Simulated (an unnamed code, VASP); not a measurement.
GaN in VASP and in the unnamed code

Contents of POSCAR:

```
GaN
1.0
    3.2423687753      0.0000000000      0.0000000000
   -1.6211843877      2.8079737278      0.0000000000
    0.0000000000      0.0000000000      5.2673198406
Ga N
2 2
Direct
    0.6666666667      0.3333333333      0.5000000000
    0.3333333333      0.6666666667      0.0000000000
    0.6666666667      0.3333333333      0.8750000000
    0.3333333333      0.6666666667      0.3750000000
```

Contents of INCAR.step1:

```
PREC     = Accurate       # precision mode
ENCUT    = 520            # plane-wave cutoff, eV
ISMEAR   = -1             # smearing method
SIGMA    = 0.05           # smearing width, eV
LREAL    = False          # projectors in reciprocal space
LASPH    = True           # aspherical terms in the spheres
NELM     = 150            # most SCF steps
MAGMOM   = 0 0 0 0 0 0 0 0 0 0 0 0 # initial moments
LSORBIT  = True           # spin-orbit coupling
GGA_COMPAT= False        
NBANDS   = 50             # bands
GGA      = PE             # functional
ALGO     = Normal         # electronic algorithm
EDIFF    = 1E-4           # SCF threshold, eV
LWAVE    = True           # write WAVECAR
LCHARG   = False          # write CHGCAR
```

INCAR.step2

```
PREC     = Accurate       # precision mode
ENCUT    = 520            # plane-wave cutoff, eV
EDIFF    = 1E-7           # SCF threshold, eV
ISMEAR   = -1             # smearing method
SIGMA    = 0.05           # smearing width, eV
LREAL    = False          # projectors in reciprocal space
LASPH    = True           # aspherical terms in the spheres
NELM     = 150            # most SCF steps
ALGO     = Normal         # electronic algorithm
ISIF     = 2              # what is computed and relaxed
LWAVE    = False          # write WAVECAR
LCHARG   = False          # write CHGCAR
MAGMOM   = 0 0 0 0 0 0 0 0 0 0 0 0 # initial moments
LORBIT   = 11             # projections on sites
LSORBIT  = True           # spin-orbit coupling
GGA_COMPAT= False        
LORBMOM  = True         
METAGGA  = R2SCAN         # meta-GGA
LMIXTAU  = True         
NBANDS   = 50             # bands
ISTART   = 1
```

File KPOINTS:

```
Automatic mesh
0
Gamma
  10 10 5
```

The input input.yaml:

```yaml
crystal:
  lattice:
    - [3.2423687753, 0.0, 0.0]
    - [-1.6211843877, 2.8079737278, 0.0]
    - [0.0, 0.0, 5.2673198406]
  atoms:
    - { symbol: Ga, position: [0.6666666667, 0.3333333333, 0.5] }
    - { symbol: Ga, position: [0.3333333333, 0.6666666667, 0.0] }
    - { symbol: "N", position: [0.6666666667, 0.3333333333, 0.875] }
    - { symbol: "N", position: [0.3333333333, 0.6666666667, 0.375] }
hamiltonian:
  xc: r2scan
  pseudopotentials: { kind: paw_fr }
magnetization:
  noncollinear: true
  spin_orbit: true
kpoints:
  mp_grid: { grid: [10, 10, 5] }
scf:
  occupations: { method: fermi_dirac, width: 0.05 }
output:
  forces: true
  stress: true
  eigenvalues: true
```

Alike in both runs: task single point; functional r2SCAN; k mesh 10 × 10 × 5; occupations fermi-dirac, width 0.05 eV; non-collinear spin, spin-orbit coupling.

```csv
,VASP,unnamed code
version,VASP 6.6.1,unnamed code
potentials or method,"VASP PAW PBE potentials, release 64 (Ga_d, N)",unnamed-code PAW
plane-wave cutoff (eV),520,500
valence electrons in the cell,36,36
```

The unnamed code gave:

- pressure (GPa): -9.3
- traceless stress, the component that is largest in VASP (GPa): 1.05
- rms of the force components (eV/Å): 0.072

Q: Estimate VASP's values.

A: Pressure (GPa): -8.4; traceless stress, the component that is largest in VASP (GPa): 1.09; rms of the force components (eV/Å): 0.070.

VASP's potentials were made for PBE, not for r2SCAN. Atom by atom the forces differ by 0.002 eV/Å (rms over components). The functional is the same, so the differences come from potentials, cutoffs and numerics.

Noted on the unnamed code's run: odd divisions of the mesh miss points on the zone boundary, where band edges often lie, so the gap on the mesh can be too wide.

Time and hardware:

|  | VASP | unnamed code |
| --- | --- | --- |
| wall time | not given | 51 s |
| run on | 1 core | 2 threads |
| processor | Intel Xeon 6975P-C (Granite Rapids) | Arm Neoverse N1 |
| launch command | `mpirun -np 1 vasp_ncl > vasp.out` | `dft run input.yaml --threads 2 --pin off --max-ram 5120MiB --backend cpu --events-out ev --progress --plain --runs-dir out` |

Each time is that of a single run on a host shared with other jobs, which can slow it. A run may also have computed things that aren't shown. The unnamed code was a development build.
